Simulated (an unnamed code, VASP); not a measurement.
This is a calculation of HgS for the unnamed code.

File input.yaml:

```yaml
crystal:
  lattice:
    - [0.0, 2.92585, 2.92585]
    - [2.92585, 0.0, 2.92585]
    - [2.92585, 2.92585, 0.0]
  atoms:
    - { symbol: Hg, position: [0.0, 0.0, 0.0] }
    - { symbol: S, position: [0.75, 0.75, 0.75] }
kpoints:
  mp_grid: { grid: [3, 3, 3] }
scf:
  occupations: { method: fermi_dirac, width: 0.06 }
hamiltonian:
  xc: pbe
  pseudopotentials: { kind: all_electron, lapw: { basis_error: 0.003 } }
output:
  forces: true
  stress: true
  eigenvalues: true
```

Potentials or basis: all-electron LAPW, scalar-relativistic.

Launch:

```sh
$ dft run input.yaml --threads 1 --pin off --max-ram 3072MiB --backend cpu --events-out ev --progress --plain --runs-dir out
```

Task: Set up the same calculation for VASP 6.6.1. Potentials there: VASP PAW PBE potentials, release 64 (Hg, S).

Result: As run (the cutoff follows the program's own potentials):

Contents of INCAR:

```
SYSTEM = HgS
PREC = Accurate
ENCUT = 500
EDIFF = 1E-6
ISMEAR = -1
SIGMA = 0.06
LREAL = .FALSE.
LASPH = .TRUE.
NELM = 120
ALGO = Normal
ISIF = 2
LWAVE = .FALSE.
LCHARG = .TRUE.
GGA = PE
LELF = .TRUE.
LVHAR = .TRUE.
NBANDS = 16
GGA_COMPAT = .FALSE.
```

KPOINTS

```
regular mesh
0
G
  3 3 3
  0 0 0
```

The input POSCAR:

```
HgS
1.0
    0.0000000000      2.9258500000      2.9258500000
    2.9258500000      0.0000000000      2.9258500000
    2.9258500000      2.9258500000      0.0000000000
Hg S
1 1
Direct
    0.0000000000      0.0000000000      0.0000000000
    0.7500000000      0.7500000000      0.7500000000
```

Potentials or basis: VASP PAW PBE potentials, release 64 (Hg, S).

Run with:

```sh
$ cat potpaw_PBE.64/Hg/POTCAR potpaw_PBE.64/S/POTCAR > POTCAR
$ mpirun -np 1 vasp_std > vasp.out
```

Both were run:

|  | VASP | unnamed code | unnamed code less VASP |
| --- | --- | --- | --- |
| gap on the k mesh at the Fermi level (eV) | none | none | - |
| pressure (GPa) | 5.6 | 5.3 | -0.33 |

A gap of «none» marks a metal or a gap that the smearing closes. The unnamed code ran all-electron here, and VASP with PAW potentials.

The k mesh is coarse, so the values compare programs but aren't converged. Neither program's run includes spin-orbit coupling. Noted on the unnamed code's run: the k mesh is thin for a metal, which can move the energy by tens of meV per atom.

Time and hardware:

|  | unnamed code | VASP |
| --- | --- | --- |
| wall time | 5.8 s | not given |
| run on | 1 thread | 1 core |
| processor | Intel Xeon at 2.5 GHz (Skylake/Cascade Lake) | Intel Xeon Platinum 8488C (Sapphire Rapids) |
| launch command | `dft run input.yaml --threads 1 --pin off --max-ram 3072MiB --backend cpu --events-out ev --progress --plain --runs-dir out` | `mpirun -np 1 vasp_std > vasp.out` |

Each time is that of a single run on a shared host, so it is rough. A run may also have computed things that aren't shown. The unnamed code was a development build.
